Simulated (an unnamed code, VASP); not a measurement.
GeHSe2: VASP beside the unnamed code

```xyz
4
Lattice="3.4910 0.0000 0.0000 -1.7455 3.0233 0.0000 0.0000 0.0000 20.3695" Properties=species:S:1:pos:R:3 pbc="T T T"
Ge    0.0000    0.0000    5.6848
Se    0.0000    2.0155    7.3695
Se    0.0000    2.0155    4.0000
H     4.0728   -0.3359    8.0595
```

Alike in both runs: task single point; functional PBE; dispersion D3(BJ); k mesh 9 × 9 × 1; occupations gaussian, width 0.1 eV; collinear spin.

|  | VASP | unnamed code |
| --- | --- | --- |
| version | VASP 6.6.1 | unnamed code |
| potentials or method | VASP PAW PBE potentials, release 64 (Ge_d, Se, H) | scalar-relativistic, plane waves, PAW |
| plane-wave cutoff (eV) | 410 | 420 |
| valence electrons in the cell | 27 | 47 |

|  | VASP | unnamed code | unnamed code less VASP |
| --- | --- | --- | --- |
| gap on the k mesh at the Fermi level (eV) | none | none | - |
| rms of the force components (eV/Å) | 0.919 | 0.919 | -0.0005 |
| net moment per atom (μB) | 0.00 | 0.00 | 0.000 |
| work function, face that differs most (eV) | 5.51 | 5.51 | -0.001 |

Atom by atom the forces differ by 0.019 eV/Å (rms over components). A gap of «none» marks a metal or a gap that the smearing closes. VASP's potentials hold 27 valence electrons a cell and the unnamed code's 47, so a difference there can come from the potentials and not from the codes. The unnamed code's warnings: seeded moment not kept.

Time and hardware:

|  | VASP | unnamed code |
| --- | --- | --- |
| wall time | not given | 49 s |
| run on | 1 core | 1 thread |
| processor | virtual AMD Turin | Arm Neoverse V2 |
| launch command | `mpirun -np 1 vasp_std > vasp.out` | `dft run input.yaml --threads 1 --pin off --max-ram 3072MiB --backend cpu --events-out ev --progress --plain --runs-dir out` |

Each time is that of a single run on a host shared with other jobs, which can slow it. A time includes anything else that the run computed. The unnamed code was a development build. These times show the scale of the cost.
